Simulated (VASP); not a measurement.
**NaHF2: vibrations by perturbation theory with PBEsol**

Crystal: NaHF2.

```xyz
4
Lattice="1.7391 1.0040 4.5773 -1.7391 1.0040 4.5773 0.0000 -2.0081 4.5773" Properties=species:S:1:pos:R:3 pbc="T T T"
Na    0.0000    0.0000    0.0000
H     0.0000    0.0000    6.8660
F     0.0000    0.0000    5.7239
F     0.0000    0.0000    8.0080
```

```
Program                : VASP 6.6.1
Task                   : vibrations by perturbation theory
Functional             : PBEsol
Potentials or basis    : VASP PAW PBE potentials, release 64 (Na_pv, H, F)
Cutoff                 : 520 eV
k mesh                 : 8 × 8 × 8
Occupations            : gaussian, width 0.01 eV
Spin                   : no spin polarisation
Dipole correction      : no
Further INCAR settings : ALGO = Normal; EDIFF = 1e-08; IBRION = 8; NSW = 1
```

The highest phonon frequency at Γ, LO-TO splitting left out is 1736 cm⁻¹.

Phonon frequencies in cm⁻¹ (negative: imaginary):
```
              q point                                    frequencies
(0.000, 0.000, 0.000)  -1 0 0 151 151 212 223 223 654 1163 1163 1736
```

It took 18 min on 1 thread of Intel(R) Xeon(R) Platinum 8259CL CPU @ 2.50GHz (Skylake/Cascade Lake) (shared host), peak memory 0.6 GiB.
